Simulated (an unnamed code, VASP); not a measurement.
# Fe3Co: VASP beside the unnamed code

File INCAR:

```
  PREC = Accurate
  ENCUT = 600
  EDIFF = 1E-6
  ISMEAR = 1
  SIGMA = 0.3
  LREAL = F
  LASPH = T
  NELM = 200
  ALGO = Normal
  ISIF = 2
  LWAVE = F
  LCHARG = T
  ISPIN = 2
  MAGMOM = 2.6 2.87 2.87 1.99
  LORBIT = 11
  LMAXMIX = 4
  GGA = PS
  LELF = T
  LVHAR = T
  NBANDS = 28
  GGA_COMPAT = F
```

KPOINTS

```
regular mesh
0
Gamma
  10 10 14
```

The input POSCAR:

```
Fe3Co
1.0
    4.0235794450      0.0000000000      0.0000000000
    0.0000000000      4.0235794450      0.0000000000
    0.0000000000      0.0000000000      2.8277051700
Fe Co
3 1
Direct
    0.5000000000      0.5000000000      0.0000000000
    0.5000000000      0.0000000000      0.5000000000
    0.0000000000      0.5000000000      0.5000000000
    0.0000000000      0.0000000000      0.0000000000
```

Input for the unnamed code:

```yaml
crystal:
  lattice:
    - [4.023579445, 0.0, 0.0]
    - [0.0, 4.023579445, 0.0]
    - [0.0, 0.0, 2.82770517]
  atoms:
    - { symbol: Fe, position: [0.5, 0.5, 0.0], spin: 2.6 }
    - { symbol: Fe, position: [0.5, 0.0, 0.5], spin: 2.87 }
    - { symbol: Fe, position: [0.0, 0.5, 0.5], spin: 2.87 }
    - { symbol: Co, position: [0.0, 0.0, 0.0], spin: 1.99 }
basis:
  ecutwfc: 420
kpoints:
  mp_grid: { grid: [10, 10, 14] }
hamiltonian:
  xc: pbesol
scf:
  occupations: { method: methfessel_paxton, width: 0.3 }
output:
  forces: true
  stress: true
  eigenvalues: true
  populations: true
magnetization:
  spin_polarized: true
```

Alike in both runs: task single point; functional PBEsol; k mesh 10 × 10 × 14; occupations methfessel-paxton of order 1, width 0.3 eV; collinear spin.

```csv
,VASP,unnamed code
version,VASP 6.6.1,unnamed code
potentials or method,"VASP PAW PBE potentials, release 64 (Fe, Co)","scalar-relativistic, plane waves, PAW"
plane-wave cutoff (eV),600,420
valence electrons in the cell,33,65
```

```csv
,VASP,unnamed code,unnamed code less VASP
gap on the k mesh at the Fermi level (eV),none,none,-
pressure (GPa),-8.0,-7.8,+0.21
"traceless stress, the component that is largest in VASP (GPa)",0.11,0.11,+0.006
net moment per atom (μB),2.32,2.31,-0.005
size of the moment on the site where the two differ most (μB),1.74,1.82,+0.079
```

VASP's potentials were made for PBE, not for PBEsol. Site moments also hang on the region over which each program counts them. A gap of «none» marks a metal or a gap that the smearing closes. VASP's potentials hold 33 valence electrons a cell and the unnamed code's 65, so a difference there can come from the potentials and not from the codes. The unnamed code's warnings: stability check not made.

Cost of the runs:

|  | VASP | unnamed code |
| --- | --- | --- |
| wall time | not given | 125 s |
| run on | 1 core | 1 thread |
| processor | Intel Xeon 6975P-C (Granite Rapids) | virtual AMD Turin (Zen 5) |
| launch command | `mpirun -np 1 vasp_std > vasp.out` | `dft run input.yaml --threads 1 --pin off --max-ram 2560MiB --backend cpu --events-out ev --progress --plain --runs-dir out` |

Each time is that of a single run on a host shared with other jobs, which can slow it. A run may also have computed things that aren't shown. The unnamed code was a development build. These times show the scale of the cost.
